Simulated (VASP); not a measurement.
Here is a VASP 6.6.1 calculation.

File INCAR:

```
SYSTEM = CeO2
PREC = Accurate ; ENCUT = 520
EDIFF = 1E-6 ; ISMEAR = 0
SIGMA = 0.05 ; LREAL = .FALSE.
LASPH = .TRUE. ; NELM = 60
ALGO = Normal ; ISIF = 2
LWAVE = .FALSE. ; LCHARG = .FALSE.
GGA = PE ; NBANDS = 19
```

Contents of KPOINTS:

```
regular mesh
0
G
  10 10 10
  0 0 0
```

The input POSCAR:

```
CeO2
1.0
    1.9668525446      1.1533695844      3.1492786792
   -1.9175789096      1.1424223232      3.1229854557
    0.0151562112     -2.2435353341      3.1176637087
Ce O
1 2
Direct
    0.0072340379     -0.0057384396     -0.0504805212
    0.2290923593      0.2933072023      0.2889878155
    0.7636736027      0.7124312373      0.7614927057
```

Potentials or basis: VASP PAW PBE potentials, release 64 (Ce, O).

Command:

```sh
$ cat potpaw_PBE.64/Ce/POTCAR potpaw_PBE.64/O/POTCAR > POTCAR
$ mpirun -np 1 vasp_std > vasp.out
```

Q: Predict the band gap on the k mesh.

A: 1.84 eV (least direct gap 1.84 eV).

Q: Estimate the largest force.

A: 2.332 eV/Å.

Q: What does it give for the pressure?

A: 5.3 GPa.

Stress tensor (GPa, compression positive):
```
 5.37 -0.06 -3.07
-0.06  6.37 -2.21
-3.07 -2.21  4.06
```

Caveat: the cell differs from its parent crystal (atoms moved at random and the cell strained at random); the cell stands under pressure; spin-orbit coupling is left out, which moves the levels of the heavy elements; forces of over 1 eV/Å act on the atoms, so gaps and moduli don't describe the material at rest. Spin polarisation is off, so any magnetic state and its effect on volume and gap are missing.

Time and hardware: the PBE single point behind this (3 atoms in its input) took 7.2 min of wall time on one MPI rank of Intel Xeon Platinum 8488C (Sapphire Rapids). The host was shared, so the time is rough.
